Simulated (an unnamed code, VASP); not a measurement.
Two plane-wave programs on ZrSc3F2

The input INCAR:

```
PREC = Accurate
ENCUT = 600
EDIFF = 1E-6
ISMEAR = 0
SIGMA = 0.1
LREAL = False
LASPH = True
NELM = 100
ALGO = Normal
ISIF = 3
LWAVE = False
LCHARG = False
GGA = PE
IBRION = 2
NSW = 90
EDIFFG = -0.04
```

KPOINTS

```
Automatic mesh
0
Gamma
  6 6 6
```

The input POSCAR:

```
ZrSc3F2
1.0
    5.5488926900      0.0000000000      0.0000000000
   -2.7744463400      4.8054820300      0.0000000000
    0.0000000000      0.0000000000      3.3788199600
Zr Sc F
1 3 2
Direct
    0.0000000000      0.0000000000      0.0000000000
    0.5000000000      0.0000000000      0.5000000000
    0.5000000000      0.5000000000      0.5000000000
    0.0000000000      0.5000000000      0.5000000000
    0.3333333300      0.6666666700      0.0000000000
    0.6666666700      0.3333333300      0.0000000000
```

Input for the unnamed code:

```yaml
crystal:
  lattice:
    - [5.54889269, 0.0, 0.0]
    - [-2.77444634, 4.80548203, 0.0]
    - [0.0, 0.0, 3.37881996]
  atoms:
    - { symbol: Zr, position: [0.0, 0.0, 0.0] }
    - { symbol: Sc, position: [0.5, 0.0, 0.5] }
    - { symbol: Sc, position: [0.5, 0.5, 0.5] }
    - { symbol: Sc, position: [0.0, 0.5, 0.5] }
    - { symbol: F, position: [0.33333333, 0.66666667, 0.0] }
    - { symbol: F, position: [0.66666667, 0.33333333, 0.0] }
basis:
  ecutwfc: 420
kpoints:
  mp_grid: { grid: [6, 6, 6] }
hamiltonian:
  xc: pbe
scf:
  occupations: { method: gaussian, width: 0.1 }
  lower_state_search: "off"
output:
  forces: true
  stress: true
  eigenvalues: true
relax:
  adjacent_minimum: "off"
  f_tol: 0.04
  max_steps: 70
  cell: { stress_tol: 0.4 }
```

Change from the starting cell: species swapped into the ScCo3B2 type (P6/mmm, No. 191).

Alike in both runs: task relaxation of cell and atoms; functional PBE; k mesh 6 × 6 × 6; occupations gaussian, width 0.1 eV; no spin polarisation.

```csv
,VASP,unnamed code
version,VASP 6.6.1,unnamed code
potentials or method,"VASP PAW PBE potentials, release 64 (Zr_sv, Sc_sv, F), cutoff 600 eV","scalar-relativistic, plane waves, PAW"
valence electrons in the cell,59,59
```

|  | VASP | unnamed code | unnamed code less VASP |
| --- | --- | --- | --- |
| gap on the k mesh at the Fermi level, each at its own relaxed structure (eV) | none | none | - |
| relaxed volume (Å³/atom) | 17.34 | 17.42 | +0.087 |
| relaxed cell length with the largest relative difference (Å) | 6.514 | 6.541 | +0.0276 |

A gap of «none» marks a metal or a gap that the smearing closes.

Noted on VASP's run: the volume moved by over 15 %.

Run times:

- unnamed code: 67 s of wall time on 1 thread of an Arm Neoverse V2, started by `dft run input.yaml --threads 1 --pin off --max-ram 2560MiB --backend cpu --events-out ev --progress --plain --runs-dir out`.

Each run was timed once on a shared host, so it is rough. The unnamed code's time covers its whole relaxation, of 11 steps. The unnamed code was a development build. These times show the scale of the cost.
